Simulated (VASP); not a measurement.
## In3TeMo3: single point with PBE

Crystal: In3TeMo3.

```
CELL_PARAMETERS angstrom
3.08258 1.77973 4.65230
-3.08258 1.77973 4.65230
0.00000 -3.55946 4.65230
ATOMIC_POSITIONS crystal
In 0.00000 0.00000 0.50000
In 0.50000 0.00000 0.00000
In 0.00000 0.50000 0.00000
Te 0.50000 0.50000 0.50000
Mo 0.32266 0.32266 0.32266
Mo 0.67734 0.67734 0.67734
Mo 0.00000 0.00000 0.00000
```

The cell was generated, and may not be a known phase.

- Program: VASP 6.6.1
- Task: single point
- Functional: PBE
- Potentials or basis: VASP PAW PBE potentials, release 64 (In_d, Te, Mo_sv)
- Cutoff: 500 eV
- k mesh: 3 × 3 × 3
- Occupations: gaussian, width 0.2 eV
- Spin: no spin polarisation

| Item | Value |
| --- | --- |
| Pressure | 0.2 GPa |
| Largest force | 0.005 eV/Å |
| Band gap on the k mesh | zero (an odd number of electrons rules out a gap without spin polarisation) |

Forces on the atoms (eV/Å):
```
In   0.000  0.000  0.000
In   0.000  0.000  0.000
In   0.000  0.000  0.000
Te   0.000  0.000  0.000
Mo   0.000  0.000  0.005
Mo   0.000  0.000 -0.005
Mo   0.000  0.000  0.000
```

Levels at points of the mesh, in eV from the Fermi level:
```
           k point  band 39  band 40  band 41  band 42  band 43  band 44  band 45  band 46  band 47  band 48
(0.00, 0.00, 0.00)    -0.94    -0.94    -0.53    -0.26    -0.26     0.44     0.44     0.50     0.50     0.59
```

It took 2.4 min on 1 thread of Intel Xeon 8259CL, with other jobs on the host, peak memory 0.34 GiB.

Caveat: the k points lie up to 0.42 Å⁻¹ apart, too coarse for converged energies and pressures of a metal; spin-orbit coupling is left out, which moves the levels of the heavy elements.
